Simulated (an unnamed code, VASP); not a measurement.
# Two plane-wave programs on Si4W

```
Si W
1.0
    -3.10416    3.10416    1.79686
     3.10416   -3.10416    1.79686
     3.10416    3.10416   -1.79686
Si W
4 1
Cartesian
  1.9553 0.7047 1.7969
  -0.7047 1.9553 1.7969
  3.8088 1.1489 0.0000
  1.1489 2.3995 0.0000
  0.0000 0.0000 0.0000
```

Change from the starting cell: species swapped into the Ni4W type (I4/m, No. 87).

Alike in both runs: functional PBE; k mesh 5 × 5 × 5; occupations gaussian, width 0.2 eV; no spin polarisation.

The unnamed code relaxed the structure, and its values are those at the end. VASP's run is a single point on that final structure, the one shown.

```csv
,VASP,unnamed code
version,VASP 6.6.1,unnamed code
potentials or method,"VASP PAW PBE potentials, release 64 (Si, W_sv), cutoff 500 eV","scalar-relativistic, plane waves, PAW"
valence electrons in the cell,30,30
```

The unnamed code gave:

```
gap on the k mesh at the Fermi level (eV) : none
pressure (GPa)                            : -0.1
rms of the force components (eV/Å)        : 0.010
```

Q: What did VASP give for the same quantities?

A: gap on the k mesh at the Fermi level (eV): none; pressure (GPa): -0.1; rms of the force components (eV/Å): 0.011.

A gap of «none» marks a metal or a gap that the smearing closes.

The k mesh is coarse, so the values compare programs but aren't converged. Neither program's run includes spin-orbit coupling.

Time and hardware:

|  | unnamed code | VASP |
| --- | --- | --- |
| wall time | 11 s | not given |
| run on | 1 thread | 1 core |
| processor | Arm Neoverse V2 | Intel Xeon 6975P-C (Granite Rapids) |
| launch command | `dft run input.yaml --threads 1 --pin off --max-ram 2560MiB --backend cpu --events-out ev --progress --plain --runs-dir out` | `mpirun -np 1 vasp_std > vasp.out` |

Each time is that of a single run on a host shared with other jobs, which can slow it. The unnamed code's time covers its whole relaxation, of 6 steps. The unnamed code was a development build. These times show the scale of the cost.
